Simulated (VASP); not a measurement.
A run of VASP 6.6.1 is set up as follows.

The input INCAR:

```
PREC = Accurate
ENCUT = 400
EDIFF = 1E-6
ISMEAR = -1
SIGMA = 0.05
LREAL = F
LASPH = T
NELM = 120
ALGO = Normal
ISIF = 2
LWAVE = F
LCHARG = T
GGA = PS
LELF = T
LVHAR = T
NBANDS = 66
GGA_COMPAT = F
```

File KPOINTS:

```
Automatic mesh
0
Gamma
  6 6 1
```

File POSCAR:

```
Ga6SbAs5
1.0
    2.8300000000      2.8300000000      0.0000000000
   -2.8300000000      2.8300000000      0.0000000000
    0.0000000000      0.0000000000     17.3774788129
Ga As Sb
6 5 1
Direct
    0.0000000000      0.0000000000      0.0006880000
    0.0000000000      0.0000000000      0.3258770000
    0.0000000000      0.0000000000      0.6510020000
    0.5000000000      0.5000000000      0.1633060000
    0.5000000000      0.5000000000      0.4884310000
    0.5000000000      0.5000000000      0.8136200000
    0.5000000000      0.0000000000      0.0819120000
    0.5000000000      0.0000000000      0.4071540000
    0.5000000000      0.0000000000      0.7323960000
    0.0000000000      0.5000000000      0.2445740000
    0.0000000000      0.5000000000      0.5697340000
    0.0000000000      0.5000000000      0.9071540000
```

Potentials or basis: VASP PAW PBE potentials, release 64 (Ga_d, As, Sb).

The run is started by

```sh
$ cat potpaw_PBE.64/Ga_d/POTCAR potpaw_PBE.64/As/POTCAR potpaw_PBE.64/Sb/POTCAR > POTCAR
$ mpirun -np 1 vasp_std > vasp.out
```

What does it give for the band gap on the k mesh?

0.20 eV.

Estimate the largest force.

0.015 eV/Å.

Predict the pressure.

1.1 GPa.

Forces in eV/Å, atoms in the order of the input:
```
Ga   0.000  0.000  0.015
Ga   0.000  0.000  0.002
Ga   0.000  0.000 -0.005
Ga   0.000  0.000  0.005
Ga   0.000  0.000 -0.002
Ga   0.000  0.000 -0.015
As   0.000  0.000 -0.008
As   0.000  0.000  0.000
As   0.000  0.000  0.008
As   0.000  0.000 -0.004
As   0.000  0.000  0.004
Sb   0.000  0.000  0.000
```

Caveat: semilocal functionals underestimate gaps, and a narrow one can read as zero; the PAW data sets were made with another functional, which shifts forces and pressure a little; spin-orbit coupling is left out, which moves the levels of the heavy elements.

Time and hardware: the PBEsol single point behind this (12 atoms in its input) took 4.5 min of wall time on one MPI rank of Intel Xeon 8481C. The host was shared with other jobs, which can slow a run.
